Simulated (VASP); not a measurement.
Wanted: the native input for a VASP 6.6.1 run.

- Task: single point
- Functional: PBEsol
- Potentials or basis: VASP PAW PBE potentials, release 64 (Rb_sv)
- Cutoff: 520 eV
- k mesh: 8 × 8 × 2
- Occupations: fermi-dirac, width 0.05 eV
- Spin: no spin polarisation
- Dipole correction: no
- Further INCAR settings: ALGO = Normal; EDIFF = 1e-07; NBANDS = 26

The structure of Rb lies in POSCAR:

```
Rb
1.0
    5.0887800000     -0.0424065000      0.0000000000
   -2.5811151083      4.4282162500      0.0000000000
    0.0000000000      0.0000000000     16.8837260000
Rb
4
Direct
    0.0000000000      0.0000000000      0.0000000000
    0.3333333333      0.6666666667      0.7500000000
    0.0000000000      0.0000000000      0.5000000000
    0.6666666667      0.3333333333      0.2500000000
```

These files were run (other wordings do the same):

INCAR

```
SYSTEM = Rb
  PREC = Accurate
  ENCUT = 520
  EDIFF = 1E-7
  ISMEAR = -1
  SIGMA = 0.05
  LREAL = .FALSE.
  LASPH = .TRUE.
  NELM = 100
  ALGO = Normal
  ISIF = 2
  LWAVE = .FALSE.
  LCHARG = .FALSE.
  GGA = PS
  NBANDS = 26
```

KPOINTS

```
Automatic mesh
0
G
  8 8 2
  0 0 0
```

Potentials or basis: VASP PAW PBE potentials, release 64 (Rb_sv).

Launch:

```sh
$ cat potpaw_PBE.64/Rb_sv/POTCAR > POTCAR
$ mpirun -np 1 vasp_std > vasp.out
```

It gave:

* Pressure: -0.2 GPa
* Band gap on the k mesh: zero (bands 18 and 19 overlap by 1.89 eV)

Caveat: the PAW data sets were made with another functional, which shifts forces and pressure a little.

It took 12 min on 1 thread of Intel Xeon 8481C, with other jobs on the host, peak memory 0.78 GiB.
